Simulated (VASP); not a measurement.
A run of VASP 6.6.1 is set up as follows.

File INCAR:

```
ALGO = Normal
EDIFF = 1E-6
ENCUT = 520
GGA = PS
ISIF = 2
ISMEAR = 0
ISPIN = 2
ISYM = 0
LASPH = T
LCHARG = T
LELF = T
LMAXMIX = 4
LORBIT = 11
LREAL = F
LVHAR = T
LWAVE = F
MAGMOM = 0.73
NBANDS = 15
NELM = 150
PREC = Accurate
SIGMA = 0.1
```

Contents of KPOINTS:

```
k-points
0
Gamma
  15 15 17
```

The input POSCAR:

```
Ni
1.0
    2.4488173384      0.0000000000      0.0000000000
   -1.2244086692      2.1207380243      0.0000000000
    1.2244086692      0.7069126748      1.9994509841
Ni
1
Direct
    0.0000000000      0.0000000000      0.0000000000
```

Potentials or basis: VASP PAW PBE potentials, release 64 (Ni).

Command:

```bash
$ cat potpaw_PBE.64/Ni/POTCAR > POTCAR
$ mpirun -np 1 vasp_std > vasp.out
```

(1) Predict the net moment.

(2) Predict the pressure.

Answers

(1) 0.62 μB per cell.

(2) -0.1 GPa.

Caveat: the PAW data sets were made with another functional, which shifts forces and pressure a little.

The PBEsol single point behind this needed 8.2 min (wall time) on one MPI rank of AMD EPYC 7R13 (Zen 3). The host was shared with other jobs, which can slow a run.
